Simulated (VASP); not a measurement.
# Pb (Fd-3m) in VASP: a series of runs

Runs on Pb. Level: PBEsol. Tasks: relaxation of cell and atoms, single point.

All numbers are computed with VASP 6.6.1; they aren't measurements. Logs are shortened: lines on timing, memory, paths and dates and some standing lists are left out, and cuts for length are marked.

### 1 The cell of the first run

The structure is cubic, space group Fd-3m (No. 227). The conventional cell has a = 6.475 Å, b = 6.475 Å, c = 6.475 Å, α = 90.00°, β = 90.00°, γ = 90.00°. Pb (site symmetry -43m) has 4 Pb at 2.80 Å within 3.7 Å.

### 2 Relaxation of cell and atoms, PBEsol

Input file INCAR:

```
ALGO = Normal ; EDIFF = 1E-6
EDIFFG = -0.05 ; ENCUT = 600
GGA = PS ; IBRION = 2
ISIF = 3 ; ISMEAR = 0
LASPH = True ; LCHARG = False
LREAL = False ; LWAVE = False
NELM = 100 ; NSW = 80
PREC = Accurate ; SIGMA = 0.1
```

Input file KPOINTS:

```
k-points
0
Gamma
  6 6 6
```

Input file POSCAR:

```
Pb
1.0
    0.0000000000      3.2376298836      3.2376298836
    3.2376298836      0.0000000000      3.2376298836
    3.2376298836      3.2376298836      0.0000000000
Pb
2
Direct
    0.5000000000      0.5000000000      0.5000000000
    0.7500000000      0.7500000000      0.7500000000
```

Potentials or basis: VASP PAW PBE potentials, release 64 (Pb_d).

Run with:

```
cat potpaw_PBE.64/Pb_d/POTCAR > POTCAR
mpirun -np 1 vasp_std > vasp.out
```

OUTCAR:

```text
EDIFF = 1E-6
   EDIFFG = -0.05
   ENCUT = 600
   GGA = PS
   IBRION = 2
   ISIF = 3
   ISMEAR = 0
   LASPH = True
   LREAL = False
   NELM = 100
   NSW = 80
   PREC = Accurate

 ion  position               nearest neighbor table
   1  0.500  0.500  0.500-   2 2.80   2 2.80   2 2.80   2 2.80
   2  0.750  0.750  0.750-   1 2.80   1 2.80   1 2.80   1 2.80

  LATTYP: Found a face centered cubic cell.
 ALAT       =     6.4752597672

  Lattice vectors:

 A1 = (   0.0000000000,   3.2376298836,   3.2376298836)
 A2 = (   3.2376298836,   0.0000000000,   3.2376298836)
 A3 = (   3.2376298836,   3.2376298836,   0.0000000000)

Analysis of symmetry for initial positions (statically):
=====================================================================
 Subroutine PRICEL returns:
 Original cell was already a primitive cell.

 Routine SETGRP: Setting up the symmetry group for a
 face centered cubic supercell.

 Subroutine GETGRP returns: Found 48 space group operations
 (whereof 24 operations were pure point group operations)
 out of a pool of 48 trial point group operations.

The static configuration has the point symmetry T_d .
 The point group associated with its full space group is O_h .

Analysis of symmetry for dynamics (positions and initial velocities):
=====================================================================
 Subroutine PRICEL returns:
 Original cell was already a primitive cell.

 Routine SETGRP: Setting up the symmetry group for a
 face centered cubic supercell.

 Subroutine GETGRP returns: Found 48 space group operations
 (whereof 24 operations were pure point group operations)
 out of a pool of 48 trial point group operations.

The dynamic configuration has the point symmetry T_d .
 The point group associated with its full space group is O_h .

 Subroutine INISYM returns: Found 48 space group operations
 (whereof 24 operations are pure point group operations),
 and found     1 'primitive' translations

----------------------------------------------------------------------------------------

                                     Primitive cell

  volume of cell :      67.8753

  direct lattice vectors                    reciprocal lattice vectors
     0.000000000  3.237629884  3.237629884    -0.154433959  0.154433959  0.154433959
     3.237629884  0.000000000  3.237629884     0.154433959 -0.154433959  0.154433959
     3.237629884  3.237629884  0.000000000     0.154433959  0.154433959 -0.154433959

  length of vectors
     4.578700091  4.578700091  4.578700091     0.267487463  0.267487463  0.267487463

  position of ions in fractional coordinates (direct lattice)
     0.500000000  0.500000000  0.500000000
     0.750000000  0.750000000  0.750000000

  ion indices of the primitive-cell ions
   primitive index   ion index
                 1           1
                 2           2

----------------------------------------------------------------------------------------

 KPOINTS: k-points

Automatic generation of k-mesh.
 Grid dimensions read from file:
 generate k-points for:    6    6    6

 Generating k-lattice:

  Cartesian coordinates                     Fractional coordinates (reciprocal lattice)
    -0.025738993  0.025738993  0.025738993     0.166666667  0.000000000  0.000000000
     0.025738993 -0.025738993  0.025738993     0.000000000  0.166666667  0.000000000
     0.025738993  0.025738993 -0.025738993     0.000000000  0.000000000  0.166666667

  Length of vectors
     0.044581244  0.044581244  0.044581244

  Shift w.r.t. Gamma in fractional coordinates (k-lattice)
     0.000000000  0.000000000  0.000000000

 Subroutine IBZKPT returns following result:
 ===========================================

 Found     16 irreducible k-points:

 Following reciprocal coordinates:
            Coordinates               Weight
  0.000000  0.000000  0.000000      1.000000
  0.166667  0.000000  0.000000      8.000000
  0.333333  0.000000  0.000000      8.000000
  0.500000  0.000000  0.000000      4.000000
  0.166667  0.166667  0.000000      6.000000
  0.333333  0.166667  0.000000     24.000000
[... 8 lines left out ...]
 -0.333333  0.333333  0.166667     24.000000
 -0.333333  0.500000  0.166667     12.000000
   k-points           NKPTS =     16   k-points in BZ     NKDIM =     16   number of bands    NBANDS=     18
   number of dos      NEDOS =    301   number of ions     NIONS =      2
   total plane-waves  NPLWV =  64000
   dimension x,y,z NGX =    40 NGY =   40 NGZ =   40
   dimension x,y,z NGXF=    80 NGYF=   80 NGZF=   80
   ions per type =               2
   NGX,Y,Z   is equivalent  to a cutoff of  14.52, 14.52, 14.52 a.u.
   NGXF,Y,Z  is equivalent  to a cutoff of  29.05, 29.05, 29.05 a.u.
 SYSTEM =  unknown system
   PREC   = accura    normal or accurate (medium, high low for compatibility)
   ISTART =      0    job   : 0-new  1-cont  2-samecut
   ICHARG =      2    charge: 1-file 2-atom 10-const
   ISPIN  =      1    spin polarized calculation?
   LNONCOLLINEAR =      F non collinear calculations
   LSORBIT =      F    spin-orbit coupling
   LASPH  =      T    aspherical Exc in radial PAW
   ENCUT  =  600.0 eV  44.10 Ry    6.64 a.u.   9.14  9.14  9.14*2*pi/ulx,y,z
   NELM   =    100;   NELMIN=  2; NELMDL= -5     # of ELM steps
   EDIFF  = 0.1E-05   stopping-criterion for ELM
   LREAL  =      F    real-space projection
   EDIFFG = -.5E-01   stopping-criterion for IOM
   NSW    =     80    number of steps for IOM
   IBRION =      2    ionic relax: 0-MD 1-quasi-New 2-CG
   NFREE  =      1    steps in history (QN), initial steepest desc. (CG)
   ISIF   =      3    stress and relaxation
   ISYM   =      2    0-nonsym 1-usesym 2-fastsym
   POTIM  = 0.5000    time-step for ionic-motion
   TEBEG  =    0.0;   TEEND  =   0.0 temperature during run
   PSTRESS=    0.0 pullay stress
   NELECT =      28.0000    total number of electrons
   NUPDOWN=      -1.0000    fix difference up-down
   EMIN   =  10.00;   EMAX   =-10.00  energy-range for DOS
   EFERMI =   0.00;   METHOD = LEGACY
   ISMEAR =     0;   SIGMA  =   0.10  broadening in eV -4-tet -1-fermi 0-gaus
   EFERMI_NEDOS =   21; number of points for ismear=-14 and -15
   IALGO  =     38    algorithm
   IMIX   =      4    mixing-type and parameters
     AMIX     =   0.40;   BMIX     =  1.00
     AMIX_MAG =   1.60;   BMIX_MAG =  1.00
  volume/ion in A,a.u.               =      33.94       229.02
  Fermi-wavevector in a.u.,A,eV,Ry     =   1.218682  2.302975 20.207172  1.485185
  Thomas-Fermi vector in A             =   2.353960
   LORBIT       =      0    0 simple, 1 ext, 2 COOP (PROOUT), +10 PAW based schemes
   GGA     = PS    functional components
   LHFCALC =     F    Hartree Fock is set to
   AEXX    =    0.0000 exact exchange contribution
   IVDW    =     0    specifies the selected vdW correction
   LEPSILON=     F    determine dielectric tensor
   LRPA    =     F    only Hartree local field effects (RPA)
 conjugate gradient relaxation of ions
 non-spin polarized calculation
 Gauss-broadening in eV      SIGMA  =   0.10
  energy-cutoff  :      600.00
  volume of cell :       67.88
 maximum number of plane-waves:      2285
 NGX is ok and might be reduce to    40
   NGX = 19   NGY = 19   NGZ = 19

--------------------------------------- Ionic step        1  -------------------------------------------

 number of electron      27.9999998 magnetization

 Free energy of the ion-electron system (eV)
  ---------------------------------------------------
  ext. energy  EPLUGINS =         0.00000000
  ---------------------------------------------------
  free energy    TOTEN  =        -6.96853980 eV

  energy without entropy =       -6.96336791  energy(sigma->0) =       -6.96595385

 E-fermi :   5.9053     XC(G=0):  -9.4266

 val. band max:        5.7417749851   @ k =  -0.1667   0.1667   0.0000
 cond. band min:       5.9427728434   @ k =   0.1667   0.0000   0.0000
 fundamental gap:      0.2009978583
 Fermi energy:         5.9052518481

 k-point     1 :       0.0000    0.0000    0.0000
  band No.  band energies     occupation
      1     -11.6291      2.00000
      2     -11.6291      2.00000
      3     -11.6291      2.00000
      4     -11.5165      2.00000
      5     -11.5165      2.00000
      6     -10.8431      2.00000
[... 10 lines left out ...]
     17       8.5267      0.00000
     18       8.5267      0.00000
[... 371 lines left out ...]
 POSITION                                       TOTAL-FORCE (eV/Angst)
 -----------------------------------------------------------------------------------
      3.55517      3.55517      3.55517        -0.000000     -0.000000     -0.000000
      5.33275      5.33275      5.33275         0.000000      0.000000      0.000000
 -----------------------------------------------------------------------------------
    total drift:                               -0.000000     -0.000000      0.000000

  FREE ENERGIE OF THE ION-ELECTRON SYSTEM (eV)
  ---------------------------------------------------
  free  energy   TOTEN  =        -7.2818500892 eV

  energy  without entropy=       -7.2758369278  energy(sigma->0) =       -7.27884351

--------------------------------------- Ionic step        3  -------------------------------------------

 number of electron      28.0000003 magnetization

 Free energy of the ion-electron system (eV)
  ---------------------------------------------------
  ext. energy  EPLUGINS =         0.00000000
  ---------------------------------------------------
  free energy    TOTEN  =        -7.33409876 eV

  energy without entropy =       -7.32826420  energy(sigma->0) =       -7.33118148

 E-fermi :   3.9686     XC(G=0):  -8.5610

 val. band max:        3.9550846175   @ k =   0.1667   0.0000   0.0000
 cond. band min:       4.0402584379   @ k =   0.1667   0.0000   0.0000
 fundamental gap:      0.0851738205
 Fermi energy:         3.9685526575

 k-point     1 :       0.0000    0.0000    0.0000
  band No.  band energies     occupation
      1     -13.0521      2.00000
      2     -13.0521      2.00000
      3     -13.0521      2.00000
      4     -12.9761      2.00000
      5     -12.9761      2.00000
      6     -12.5575      2.00000
[... 10 lines left out ...]
     17       6.4486      0.00000
     18       6.4486      0.00000
[... 335 lines left out ...]
 POSITION                                       TOTAL-FORCE (eV/Angst)
 -----------------------------------------------------------------------------------
      3.45394      3.45394      3.45394        -0.000000     -0.000000     -0.000000
      5.18091      5.18091      5.18091         0.000000      0.000000      0.000000
 -----------------------------------------------------------------------------------
    total drift:                               -0.000000     -0.000000      0.000000

  FREE ENERGIE OF THE ION-ELECTRON SYSTEM (eV)
  ---------------------------------------------------
  free  energy   TOTEN  =        -7.3340987602 eV

  energy  without entropy=       -7.3282641983  energy(sigma->0) =       -7.33118148

 reached required accuracy - stopping structural energy minimisation
```

Wall time 27 s (1 thread of Intel Xeon 6975P-C (Granite Rapids), shared host); peak memory 0.25 GiB.

What came out:

| Quantity | Value |
| --- | --- |
| Free energy | -7.3341 eV |
| Relaxed volume | 41.20 Å³/atom |
| Relaxed cell | a = 4.885 Å, b = 4.885 Å, c = 4.885 Å, α = 60.00°, β = 60.00°, γ = 60.00° |
| Space group after relaxing (to 0.05 Å) | Fd-3m (No. 227) |
| Energy gained by relaxing | 182.8 meV/atom |
| Ionic steps | 3 |
| Pressure after relaxing | 0.0 GPa |
| Band gap on the k mesh | zero (band 14 reaches 4.45 eV, above the bottom of band 15 at 3.32 eV) |

Step by step:
```
step  energy change (eV)  largest force (eV/Å)  pressure (GPa)  volume (Å³)
   1              0.0000                0.0000            9.60        67.88
   2             -0.3133                0.0000           -2.08        89.87
   3             -0.3656                0.0000            0.05        82.41
```

Final structure:
```
CELL_PARAMETERS angstrom
0.00000 3.45394 3.45394
3.45394 0.00000 3.45394
3.45394 3.45394 0.00000
ATOMIC_POSITIONS crystal
Pb 0.50000 0.50000 0.50000
Pb 0.75000 0.75000 0.75000
```

Caveat: the volume moved by over 15 % at a fixed basis, so the end points are rough; the PAW data sets were made with another functional, which shifts forces and pressure a little; spin-orbit coupling is left out, which moves the levels of the heavy elements.

(Part 1 of 2 ends here.)
